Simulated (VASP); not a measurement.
MnHg:

```
CELL_PARAMETERS angstrom
3.28800 0.00000 0.00000
0.00000 3.28800 0.00000
0.00000 0.00000 3.31300
ATOMIC_POSITIONS crystal
Hg 0.00000 0.00000 0.00000
Mn 0.50000 0.50000 0.50000
```

Base run:

```yaml
Program: VASP 6.6.1
Functional: PBE
Potentials_or_basis: VASP PAW PBE potentials, release 64 (Hg, Mn_pv)
Cutoff: 520 eV
k_mesh: 9 × 9 × 9
Occupations: fermi-dirac, width 0.1 eV
Spin: collinear spin, ferromagnetic start
Starting_moments: "[0.0, 5.33] μB"
Fixed_moment: 5.33 μB
```

Its results: pressure 16.5 GPa; site moments Hg +0.29; Mn +4.45 μB.

Task: The run is repeated on the same cell with these changes: fixed moment from 5.33 μB to 3.81 μB; moments at the start from [0.0, 5.33] to [0.0, 3.81]. What comes out?

Result: Pressure 1.9 GPa; site moments Hg -0.06; Mn +3.75 μB.

Caveats: the total moment is fixed, so each spin has its own Fermi level and the state may be an excited one; the cell stands under pressure (at least some runs).

Cost: of two timed runs behind this (PBE single point; inputs of 2 atoms), the shorter needed 2.5 min of wall time and the longer 2.8 min, on one MPI rank of AMD EPYC 9755. Launch command: `mpirun -np 1 vasp_std > vasp.out`. The hosts were shared with other jobs, which can slow a run.
